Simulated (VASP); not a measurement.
# NiO (R-3m) in VASP: notebook

Runs on NiO. Level: PBE+U. Tasks: single point.

Everything below comes from runs of VASP 6.6.1. Logs are shortened: lines on timing, memory, paths and dates and some standing lists are left out, and cuts for length are marked.

### 1 The cell of the first run

It takes space group R-3m (No. 166, trigonal). Conventional cell: a = 2.876 Å, b = 2.876 Å, c = 6.992 Å, α = 90.00°, β = 90.00°, γ = 120.00°. Ni (site symmetry -3m) has 6 O at 2.03 Å within 2.7 Å. Within 2.7 Å of O (site symmetry -3m) lie 6 Ni at 2.03 Å.

### 2 Single point, PBE+U, collinear spin, antiferromagnetic start

File INCAR:

```
SYSTEM = NiO
PREC = Accurate
ENCUT = 520
EDIFF = 1E-6
ISMEAR = 0
SIGMA = 0.05
LREAL = .FALSE.
LASPH = .TRUE.
NELM = 150
ALGO = Normal
ISIF = 2
LWAVE = .FALSE.
LCHARG = .FALSE.
ISPIN = 2
MAGMOM = 1.8 -1.8 0 0
LORBIT = 11
LMAXMIX = 4
LDAU = .TRUE.
LDAUTYPE = 2
LDAUL = 2 -1
LDAUU = 6.2 0
LDAUJ = 0 0
LDAUPRINT = 1
GGA = PE
NBANDS = 28
```

File KPOINTS:

```
Automatic mesh
0
G
  10 10 6
  0 0 0
```

File POSCAR:

```
NiO
1.0
    1.4381403700      0.8303107300      2.3308059600
   -1.4381403700      0.8303107300      2.3308059600
    0.0000000000     -4.9818643800      0.0000000000
Ni O
2 2
Direct
    1.0000000000      0.0000000000      0.0000000000
    1.5000000000      0.5000000000      0.5000000000
    0.7499999994      0.7499999994      0.2499999982
    1.2500000006      1.2500000006      0.7500000018
```

Potentials or basis: VASP PAW PBE potentials, release 64 (Ni, O).

Launch:

```bash
$ cat potpaw_PBE.64/Ni/POTCAR potpaw_PBE.64/O/POTCAR > POTCAR
$ mpirun -np 1 vasp_std > vasp.out
```

OUTCAR:

```text
SYSTEM = NiO
   PREC = Accurate
   ENCUT = 520
   EDIFF = 1E-6
   ISMEAR = 0
   LREAL = .FALSE.
   LASPH = .TRUE.
   NELM = 150
   ISIF = 2
   ISPIN = 2
   LORBIT = 11
   GGA = PE

 ion  position               nearest neighbor table
   1  0.000  0.000  0.000-   3 2.03   3 2.03   4 2.03   4 2.03   3 2.03   4 2.03   2 2.86   2 2.86
                             2 2.88   2 2.88   2 2.88   2 2.88
   2  0.500  0.500  0.500-   4 2.03   4 2.03   3 2.03   3 2.03   3 2.03   4 2.03   1 2.86   1 2.86
                             1 2.88   1 2.88   1 2.88   1 2.88
   3  0.750  0.750  0.250-   1 2.03   1 2.03   1 2.03   2 2.03   2 2.03   2 2.03
   4  0.250  0.250  0.750-   1 2.03   1 2.03   1 2.03   2 2.03   2 2.03   2 2.03

  LATTYP: Found a base centered monoclinic cell.
 ALAT       =     4.9485643702
 B/A-ratio  =     0.5812353897
 C/A-ratio  =     1.0067292264
 COS(beta)  =    -0.3355764088

  Lattice vectors:

 A1 = (   1.4381403700,   0.8303107300,   2.3308059600)
 A2 = (  -1.4381403700,   0.8303107300,   2.3308059600)
 A3 = (   0.0000000000,  -4.9818643800,   0.0000000000)

Analysis of symmetry for initial positions (statically):
=====================================================================
 Subroutine PRICEL returns following result:

  LATTYP: Found a trigonal (rhomboedric) cell.
 ALAT       =     2.8618735219
 COS(alpha) =     0.4949531374
[... 12 lines left out ...]
 Subroutine GETGRP returns: Found  4 space group operations
 (whereof  4 operations were pure point group operations)
 out of a pool of  4 trial point group operations.

The static configuration has the point symmetry C_2h.

Analysis of symmetry for dynamics (positions and initial velocities):
=====================================================================
 Subroutine PRICEL returns following result:

  LATTYP: Found a trigonal (rhomboedric) cell.
 ALAT       =     2.8618735219
 COS(alpha) =     0.4949531374
[... 12 lines left out ...]
 Subroutine GETGRP returns: Found  4 space group operations
 (whereof  4 operations were pure point group operations)
 out of a pool of  4 trial point group operations.

The dynamic configuration has the point symmetry C_2h.

Analysis of structural, dynamic, and magnetic symmetry:
=====================================================================
 Subroutine PRICEL returns following result:

  LATTYP: Found a trigonal (rhomboedric) cell.
 ALAT       =     2.8618735219
 COS(alpha) =     0.4949531374
[... 12 lines left out ...]
 Subroutine GETGRP returns: Found  4 space group operations
 (whereof  4 operations were pure point group operations)
 out of a pool of  4 trial point group operations.

The overall configuration has the point symmetry C_2h.

 Subroutine INISYM returns: Found  4 space group operations
 (whereof  4 operations are pure point group operations),
 and found     2 'primitive' translations

----------------------------------------------------------------------------------------

                                     Primitive cell

  volume of cell :      16.6993

  direct lattice vectors                    reciprocal lattice vectors
     1.438140370  0.830310730  2.330805960     0.347671208  0.200728066  0.143012048
    -1.438140370  0.830310730  2.330805960    -0.347671208  0.200728066  0.143012048
     0.000000000 -1.660621460  2.330805960     0.000000000 -0.401456131  0.143012048

  length of vectors
     2.861873522  2.861873522  2.861873522     0.426168360  0.426168360  0.426168360

  position of ions in fractional coordinates (direct lattice)
     0.000000000  0.000000000  0.000000000
     0.500000001  0.500000001  0.499999996
[... 139 lines left out ...]
  0.3809 -0.0000 -0.0000  0.4506 -0.0000
  0.0000  0.3806 -0.0002 -0.0000  0.7145

 occupancies and eigenvectors

  o =  0.1792  v =  0.0000  0.0000  0.0000  0.0000  0.0000  0.5803 -0.0000  0.0000 -0.8144  0.0000      0.0000  0.0000  0.0000  0.0000  0.0000  0.0000  0.0000  0.0000  0.0000  0.0000
  o =  0.1793  v =  0.0000  0.0000  0.0000  0.0000  0.0000  0.0000  0.8150 -0.0006 -0.0000 -0.5795      0.0000  0.0000  0.0000  0.0000  0.0000  0.0000  0.0000  0.0000  0.0000  0.0000
  o =  0.9850  v =  0.0000  0.0000  0.0000  0.0000  0.0000 -0.0000 -0.1397  0.9703 -0.0000 -0.1975      0.0000  0.0000  0.0000  0.0000  0.0000  0.0000  0.0000  0.0000  0.0000  0.0000
  o =  0.9852  v =  0.0000  0.0000  0.0000  0.0000  0.0000  0.8144  0.0000  0.0000  0.5803  0.0000      0.0000  0.0000  0.0000  0.0000  0.0000  0.0000  0.0000  0.0000  0.0000  0.0000
  o =  0.9852  v =  0.0000  0.0000  0.0000  0.0000  0.0000  0.0000 -0.5624 -0.2419  0.0000 -0.7907      0.0000  0.0000  0.0000  0.0000  0.0000  0.0000  0.0000  0.0000  0.0000  0.0000
  o =  0.9869  v = -0.0000  0.0637  0.9940 -0.0000  0.0884  0.0000  0.0000  0.0000  0.0000  0.0000      0.0000  0.0000  0.0000  0.0000  0.0000  0.0000  0.0000  0.0000  0.0000  0.0000
  o =  0.9870  v = -0.8140  0.0000 -0.0000 -0.5809  0.0000  0.0000  0.0000  0.0000  0.0000  0.0000      0.0000  0.0000  0.0000  0.0000  0.0000  0.0000  0.0000  0.0000  0.0000  0.0000
  o =  0.9871  v =  0.0000  0.5768 -0.1089  0.0000  0.8096  0.0000  0.0000  0.0000  0.0000  0.0000      0.0000  0.0000  0.0000  0.0000  0.0000  0.0000  0.0000  0.0000  0.0000  0.0000
  o =  1.0461  v = -0.5809 -0.0000  0.0000  0.8140  0.0000  0.0000  0.0000  0.0000  0.0000  0.0000      0.0000  0.0000  0.0000  0.0000  0.0000  0.0000  0.0000  0.0000  0.0000  0.0000
  o =  1.0462  v = -0.0000  0.8144 -0.0006  0.0000 -0.5803  0.0000  0.0000  0.0000  0.0000  0.0000      0.0000  0.0000  0.0000  0.0000  0.0000  0.0000  0.0000  0.0000  0.0000  0.0000

atom =   2  type =  1  l = 2

 onsite density matrix

spin component  1

  0.7138  0.0000 -0.0000  0.3809  0.0000
  0.0000  0.4499  0.0004  0.0000  0.3806
 -0.0000  0.0004  0.9850  0.0000 -0.0002
  0.3809  0.0000  0.0000  0.4506 -0.0000
  0.0000  0.3806 -0.0002 -0.0000  0.7145

spin component  2

  1.0070  0.0000  0.0000 -0.0280  0.0000
  0.0000  1.0263 -0.0000  0.0000 -0.0279
  0.0000 -0.0000  0.9869  0.0000  0.0000
 -0.0280  0.0000  0.0000  1.0262 -0.0000
  0.0000 -0.0279  0.0000 -0.0000  1.0070

 occupancies and eigenvectors

  o =  0.1792  v =  0.5803 -0.0000  0.0000 -0.8144  0.0000  0.0000  0.0000  0.0000  0.0000  0.0000      0.0000  0.0000  0.0000  0.0000  0.0000  0.0000  0.0000  0.0000  0.0000  0.0000
  o =  0.1793  v =  0.0000  0.8150 -0.0006 -0.0000 -0.5795  0.0000  0.0000  0.0000  0.0000  0.0000      0.0000  0.0000  0.0000  0.0000  0.0000  0.0000  0.0000  0.0000  0.0000  0.0000
  o =  0.9850  v = -0.0000 -0.1397  0.9703 -0.0000 -0.1975  0.0000  0.0000  0.0000  0.0000  0.0000      0.0000  0.0000  0.0000  0.0000  0.0000  0.0000  0.0000  0.0000  0.0000  0.0000
  o =  0.9852  v =  0.8144 -0.0000 -0.0000  0.5803 -0.0000  0.0000  0.0000  0.0000  0.0000  0.0000      0.0000  0.0000  0.0000  0.0000  0.0000  0.0000  0.0000  0.0000  0.0000  0.0000
  o =  0.9852  v = -0.0000 -0.5624 -0.2419 -0.0000 -0.7907  0.0000  0.0000  0.0000  0.0000  0.0000      0.0000  0.0000  0.0000  0.0000  0.0000  0.0000  0.0000  0.0000  0.0000  0.0000
  o =  0.9869  v =  0.0000  0.0000  0.0000  0.0000  0.0000  0.0000 -0.0637 -0.9940 -0.0000 -0.0884      0.0000  0.0000  0.0000  0.0000  0.0000  0.0000  0.0000  0.0000  0.0000  0.0000
  o =  0.9870  v =  0.0000  0.0000  0.0000  0.0000  0.0000 -0.8140  0.0000  0.0000 -0.5809  0.0000      0.0000  0.0000  0.0000  0.0000  0.0000  0.0000  0.0000  0.0000  0.0000  0.0000
  o =  0.9871  v =  0.0000  0.0000  0.0000  0.0000  0.0000  0.0000  0.5768 -0.1089  0.0000  0.8096      0.0000  0.0000  0.0000  0.0000  0.0000  0.0000  0.0000  0.0000  0.0000  0.0000
  o =  1.0461  v =  0.0000  0.0000  0.0000  0.0000  0.0000 -0.5809 -0.0000 -0.0000  0.8140 -0.0000      0.0000  0.0000  0.0000  0.0000  0.0000  0.0000  0.0000  0.0000  0.0000  0.0000
  o =  1.0462  v =  0.0000  0.0000  0.0000  0.0000  0.0000  0.0000 -0.8144  0.0006  0.0000  0.5803      0.0000  0.0000  0.0000  0.0000  0.0000  0.0000  0.0000  0.0000  0.0000  0.0000

 number of electron      32.0000010 magnetization      -0.0000000

 Free energy of the ion-electron system (eV)
  ---------------------------------------------------
  ext. energy  EPLUGINS =         0.00000000
  ---------------------------------------------------
  free energy    TOTEN  =       -20.28792151 eV

  energy without entropy =      -20.28792151  energy(sigma->0) =      -20.28792151

 E-fermi :   7.7224     XC(G=0): -13.1611

 val. band max:        7.4635505846   @ k =   0.0000   0.0000   0.5000
 cond. band min:      11.2002777817   @ k =   0.2000   0.2000   0.5000
 fundamental gap:      3.7367271971
 Fermi energy:         7.7223974602

 spin component 1

 k-point     1 :       0.0000    0.0000    0.0000
  band No.  band energies     occupation
      1     -11.5533      1.00000
      2      -9.8499      1.00000
      3      -0.2199      1.00000
      4       0.9751      1.00000
      5       1.0069      1.00000
      6       3.2271      1.00000
[... 1481 lines left out ...]
     27      28.1481      0.00000
     28      30.5135      0.00000

 [... further k-points ...]
[... 5 lines left out ...]
  --------------------------------------------------------------------------------------
  -------------------------------------------------------------------------------------
  Total        4.1181958      4.0523211      4.4009501      0.0000000      0.0237912      0.0000000
  in kB      197.5551161    194.3950216    211.1192027      0.0000000      1.1412930      0.0000000
  external PRESSURE =     201.0231135 kB  Pullay stress =       0.0000000 kB

 VOLUME and BASIS-vectors are now :
 -----------------------------------------------------------------------------
  energy-cutoff  :      520.00
  volume of cell :       33.40
      direct lattice vectors                 reciprocal lattice vectors
     1.438140370  0.830310730  2.330805960     0.347671208  0.000000000  0.214518072
    -1.438140370  0.830310730  2.330805960    -0.347671208  0.000000000  0.214518072
     0.000000000 -4.981864380  0.000000000     0.000000000 -0.200728066  0.071506024

 POSITION                                       TOTAL-FORCE (eV/Angst)
 -----------------------------------------------------------------------------------
      0.00000      0.00000      0.00000         0.000000      0.000000     -0.000000
      0.00000     -1.66062      2.33081         0.000000      0.000000     -0.000000
      0.00000      0.00000      3.49621        -0.000000      0.000000      0.000000
      0.00000     -3.32124      1.16540        -0.000000     -0.000000      0.000000
 -----------------------------------------------------------------------------------
    total drift:                               -0.000000      0.000000      0.000000

  FREE ENERGIE OF THE ION-ELECTRON SYSTEM (eV)
  ---------------------------------------------------
  free  energy   TOTEN  =       -20.2879215126 eV

  energy  without entropy=      -20.2879215126  energy(sigma->0) =      -20.28792151

 total charge

# of ion       s       p       d       tot
------------------------------------------
    1        0.370   0.496   8.334   9.200
    2        0.370   0.496   8.334   9.200
    3        1.550   3.523   0.000   5.073
    4        1.550   3.523   0.000   5.073
--------------------------------------------------
tot          3.840   8.037  16.668  28.545

 magnetization (x)

# of ion       s       p       d       tot
------------------------------------------
    1       -0.004  -0.008   1.737   1.725
    2        0.004   0.008  -1.737  -1.725
    3        0.000   0.000   0.000   0.000
    4        0.000   0.000   0.000   0.000
--------------------------------------------------
tot          0.000   0.000  -0.000  -0.000
```

Wall time 2.1 min (1 thread of Intel Xeon 6975P-C (Granite Rapids), shared host); peak memory 0.34 GiB.

Results:

* Free energy: -20.2879 eV
* Pressure: 20.1 GPa
* Band gap on the k mesh: 3.74 eV
* Net moment: 0.00 μB per cell
* Site moments: Ni +1.73, -1.73; O +0.00 μB
* Valence electrons inside the program's atomic spheres: Ni 9.20; O 5.07

Levels at points of the mesh, in eV from the valence-band top:
Spin up:
```csv
k point,band 13,band 14,band 15,band 16,band 17,band 18,band 19,band 20
"(0.00, 0.00, 0.00)",-1.07,-1.02,-0.88,-0.86,4.10,4.47,4.49,7.70
"(0.50, 0.00, 0.00)",-1.83,-1.77,-1.22,-0.62,4.37,4.48,9.87,10.14
"(0.50, 0.50, 0.00)",-2.52,-1.78,-0.77,-0.56,4.69,4.92,7.63,8.65
"(0.00, 0.00, 0.50)",-1.65,-1.61,-0.02,0.00,4.28,4.29,6.76,6.88
"(0.50, 0.00, 0.50)",-2.52,-1.81,-0.74,-0.54,4.68,4.91,7.71,8.65
"(0.50, 0.50, 0.50)",-1.85,-1.75,-1.20,-0.65,4.38,4.48,9.80,10.07
```
Spin down:
| k point | band 13 | band 14 | band 15 | band 16 | band 17 | band 18 | band 19 | band 20 |
| --- | --- | --- | --- | --- | --- | --- | --- | --- |
| (0.00, 0.00, 0.00) | -1.07 | -1.02 | -0.88 | -0.86 | 4.10 | 4.47 | 4.49 | 7.70 |
| (0.50, 0.00, 0.00) | -1.83 | -1.77 | -1.22 | -0.62 | 4.37 | 4.48 | 9.87 | 10.14 |
| (0.50, 0.50, 0.00) | -2.52 | -1.78 | -0.77 | -0.56 | 4.69 | 4.92 | 7.63 | 8.65 |
| (0.00, 0.00, 0.50) | -1.65 | -1.61 | -0.02 | 0.00 | 4.28 | 4.29 | 6.76 | 6.88 |
| (0.50, 0.00, 0.50) | -2.52 | -1.81 | -0.74 | -0.54 | 4.68 | 4.91 | 7.71 | 8.65 |
| (0.50, 0.50, 0.50) | -1.85 | -1.75 | -1.20 | -0.65 | 4.38 | 4.48 | 9.80 | 10.07 |

Eigenvalues of the final occupation matrices:
```
    site  spin  trace               eigenvalues
site 1 d     1   5.05  0.99 0.99 0.99 1.05 1.05
site 1 d     2   3.31  0.18 0.18 0.98 0.99 0.99
site 2 d     1   3.31  0.18 0.18 0.98 0.99 0.99
site 2 d     2   5.05  0.99 0.99 0.99 1.05 1.05
```

Caveat: the cell stands under pressure. The state reached can hang on the start; a lower one may exist.

### 3 Single point, PBE+U, collinear spin, antiferromagnetic start

This run uses another cell than the first one, of 9.72 Å³/atom.

File INCAR:

```
PREC = Accurate
ENCUT = 700
EDIFF = 1E-6
ISMEAR = 0
SIGMA = 0.05
LREAL = F
LASPH = T
NELM = 200
ALGO = Normal
ISIF = 2
LWAVE = F
LCHARG = T
ISPIN = 2
MAGMOM = 2 -2 0 0
LORBIT = 11
LMAXMIX = 4
LDAU = T
LDAUTYPE = 2
LDAUL = 2 -1
LDAUU = 6.2 0
LDAUJ = 0 0
LDAUPRINT = 1
GGA = PE
LELF = T
LVHAR = T
NBANDS = 36
GGA_COMPAT = F
```

File KPOINTS:

```
regular mesh
0
Gamma
  5 5 3
```

File POSCAR:

```
NiO
1.0
    1.5090321866      0.8712401392      2.4634136995
   -1.5090321866      2.6137204175      0.0000000000
   -3.0180643732     -1.7424802783      2.4634136995
Ni O
2 2
Direct
    1.0000000000      0.0000000000      0.0000000000
    1.5000000000      0.5000000000      0.5000000000
    1.0000000000      0.0000000000      0.5000000000
    1.5000000000      0.5000000000      1.0000000000
```

Potentials or basis: VASP PAW PBE potentials, release 64 (Ni_sv_GW, O).

Launch:

```bash
$ cat potpaw_PBE.64/Ni_sv_GW/POTCAR potpaw_PBE.64/O/POTCAR > POTCAR
$ mpirun -np 1 vasp_std > vasp.out
```

Run time: 3.2 min. Hardware: 1 thread of Intel Xeon Platinum 8259CL at 2.50GHz (Skylake/Cascade Lake), shared host; peak memory 0.25 GiB.

The run converged. Its results:

- Free energy: -20.4984 eV
- Pressure: -2.2 GPa
- Band gap on the k mesh: 2.28 eV
- Net moment: 0.00 μB per cell
- Site moments: Ni +1.80, -1.80; O -0.06, +0.06 μB
- Valence electrons inside the program's atomic spheres: Ni 16.06; O 5.01

Levels at points of the mesh, in eV from the valence-band top:
Spin up:
```csv
k point,band 20,band 21,band 22,band 23,band 24,band 25,band 26,band 27,band 28,band 29
"(0.00, 0.00, 0.00)",-2.52,-2.51,-1.20,-1.20,-1.19,2.28,3.18,3.38,6.72,11.41
```
Spin down:
```tsv
k point	band 21	band 22	band 23	band 24	band 25	band 26	band 27	band 28
(0.00, 0.00, 0.00)	-2.51	-1.20	-1.20	-1.19	2.28	3.18	3.38	6.72
```

Eigenvalues of the final occupation matrices:
| site | spin | trace | eigenvalues |
| --- | --- | --- | --- |
| site 1 d | 1 | 4.75 | 0.94 0.94 0.94 0.97 0.97 |
| site 1 d | 2 | 2.97 | 0.09 0.09 0.93 0.93 0.93 |
| site 2 d | 1 | 2.97 | 0.09 0.09 0.93 0.93 0.93 |
| site 2 d | 2 | 4.75 | 0.94 0.94 0.94 0.97 0.97 |

Caveat: the k points lie up to 0.49 Å⁻¹ apart.

### 4 Single point, PBE+U, collinear spin, ferromagnetic start

File INCAR:

```
ALGO = Normal ; EDIFF = 1E-6
ENCUT = 700 ; GGA = PE
GGA_COMPAT = F ; ISIF = 2
ISMEAR = 0 ; ISPIN = 2
LASPH = T ; LCHARG = T
LDAU = T ; LDAUJ = 0 0
LDAUL = 2 -1 ; LDAUPRINT = 1
LDAUTYPE = 2 ; LDAUU = 6.2 0
LELF = T ; LMAXMIX = 4
LORBIT = 11 ; LREAL = F
LVHAR = T ; LWAVE = F
MAGMOM = 1.87 0 ; NBANDS = 23
NELM = 200 ; PREC = Accurate
SIGMA = 0.05
```

File KPOINTS:

```
k-points
0
Gamma
  10 10 10
```

File POSCAR:

```
NiO
1.0
    1.4346851684      0.8283158682      2.3420461999
   -1.4346851684      0.8283158682      2.3420461999
    0.0000000000     -1.6566317363      2.3420461999
Ni O
1 1
Direct
    1.0000000000      0.0000000000      0.0000000000
    0.5000000000      0.5000000000      0.5000000000
```

Launch:

```bash
$ cat potpaw_PBE.64/Ni_sv_GW/POTCAR potpaw_PBE.64/O/POTCAR > POTCAR
$ mpirun -np 1 vasp_std > vasp.out
```

It took 4.8 min on 1 thread of AMD EPYC 7R13 (Zen 3), shared host; peak memory 0.24 GiB.

The run converged. Its results:

```
Free energy                                           : -10.0047 eV
Pressure                                              : 34.8 GPa
Band gap on the k mesh                                : 2.43 eV (least direct gap 3.32 eV)
Net moment                                            : 2.00 μB per cell
Site moments                                          : Ni +1.78; O +0.19 μB
Valence electrons inside the program's atomic spheres : Ni 16.20; O 5.10
```

Levels at points of the mesh, in eV from the valence-band top:
Spin up:
```csv
k point,band 11,band 12,band 13,band 14,band 15,band 16
"(0.00, 0.00, 0.00)",-2.22,-2.22,-2.22,2.82,18.66,19.44
"(0.50, 0.00, 0.00)",-3.03,0.00,0.00,6.44,11.67,15.14
"(0.50, 0.50, 0.00)",-3.87,-3.73,-3.73,7.22,12.09,12.37
"(0.50, 0.50, 0.50)",-3.03,0.00,0.00,6.44,11.68,15.13
```
Spin down:
```
           k point  band 7  band 8  band 9  band 10  band 11  band 12  band 13  band 14  band 15  band 16
(0.00, 0.00, 0.00)   -3.85   -3.85   -1.85    -1.85    -1.85     2.43     2.43     3.18    18.60    19.70
(0.50, 0.00, 0.00)   -4.48   -4.48   -2.28    -2.28    -2.04     5.24     5.24     6.63    12.15    15.49
(0.50, 0.50, 0.00)   -4.78   -3.39   -3.39    -2.74    -2.74     3.03     3.70     7.82    12.39    12.68
(0.50, 0.50, 0.50)   -4.48   -4.48   -2.28    -2.28    -2.04     5.24     5.24     6.62    12.16    15.49
```

Eigenvalues of the final occupation matrices:
```tsv
site	spin	trace	eigenvalues
site 1 d	1	4.76	0.94 0.94 0.94 0.97 0.97
site 1 d	2	3.01	0.11 0.11 0.93 0.93 0.93
```

Caveat: the cell stands under pressure; a cell with one magnetic atom can't hold antiferromagnetic order, which such compounds often take. The state reached can hang on the start; a lower one may exist.

### 5 Overview

| potentials or basis | spin | cell | k mesh | cutoff (eV) | gap on the mesh (eV) | pressure (GPa) | moment (μB) |
| --- | --- | --- | --- | --- | --- | --- | --- |
| VASP PAW PBE potentials, release 64 (Ni, O) | collinear, antiferromagnetic start | a = 2.862, b = 2.862, c = 4.982 Å, angles 106.9, 106.9, 60.3°, 4 atoms, atomic positions A | 10 × 10 × 6 | 520 | 3.74 | 20.1 | 0.00 |
| VASP PAW PBE potentials, release 64 (Ni_sv_GW, O) | collinear, antiferromagnetic start | a = 3.017, b = 3.018, c = 4.268 Å, 4 atoms, atomic positions B | 5 × 5 × 3 | 700 | 2.28 | -2.2 | 0.00 |
| VASP PAW PBE potentials, release 64 (Ni_sv_GW, O) | collinear, ferromagnetic start | a = 2.869 Å, angles 60.0°, 2 atoms, atomic positions C | 10 × 10 × 10 | 700 | 2.43 | 34.8 | 2.00 |

Alike in all rows: task single point; level PBE+U; Ni d U = 6.2 eV; smearing gaussian 0.05 eV.

Caveats: some runs use coarse meshes; the cell stands under pressure (at least some runs); a cell with one magnetic atom can't hold antiferromagnetic order, which such compounds often take (at least some runs).

Total energies depend on the potentials used, so only differences within one code and one set of settings carry meaning.
